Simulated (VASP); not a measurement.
Here is a VASP 6.6.1 calculation.

File INCAR:

```
PREC     = Accurate       # precision mode
ENCUT    = 400            # plane-wave cutoff, eV
EDIFF    = 1E-6           # SCF threshold, eV
ISMEAR   = 0              # smearing method
SIGMA    = 0.05           # smearing width, eV
LREAL    = False          # projectors in reciprocal space
LASPH    = True           # aspherical terms in the spheres
NELM     = 200            # most SCF steps
ALGO     = Normal         # electronic algorithm
ISIF     = 2              # what is computed and relaxed
LWAVE    = False          # write WAVECAR
LCHARG   = False          # write CHGCAR
ISPIN    = 2              # spin polarisation
MAGMOM   = 2              # initial moments
LORBIT   = 11             # projections on sites
LDIPOL   = True         
IDIPOL   = 3            
DIPOL    = 0.5 0.5 0.605
GGA      = PE             # functional
IVDW     = 12             # dispersion correction
NBANDS   = 13             # bands
GGA_COMPAT= False        
NELMDL   = -8
```

File KPOINTS:

```
regular mesh
0
Gamma
  6 6 1
```

Contents of POSCAR:

```
Se
1.0
    6.2755208748      0.0000000057      0.0000000000
   -3.1377604424      5.4347604967      0.0000000000
    0.0000000000      0.0000000000     25.4755370965
Se
1
Direct
    0.1666666667      0.3333333333      0.6052261820
```

Potentials or basis: VASP PAW PBE potentials, release 64 (Se).

Launch:

```console
$ cat potpaw_PBE.64/Se/POTCAR > POTCAR
$ mpirun -np 1 vasp_std > vasp.out
```

Problem. Predict the band gap on the k mesh.

Solution. Zero (filled and empty bands overlap).

Problem. What does it give for the site moments?

Solution. Se +1.11 μB.

Problem. Estimate the dispersion energy per atom.

Solution. -0.009 eV.

The PBE+D3(BJ) single point behind this took 4.8 min (wall time) on one MPI rank of Intel Xeon 8481C. The host was shared with other jobs.
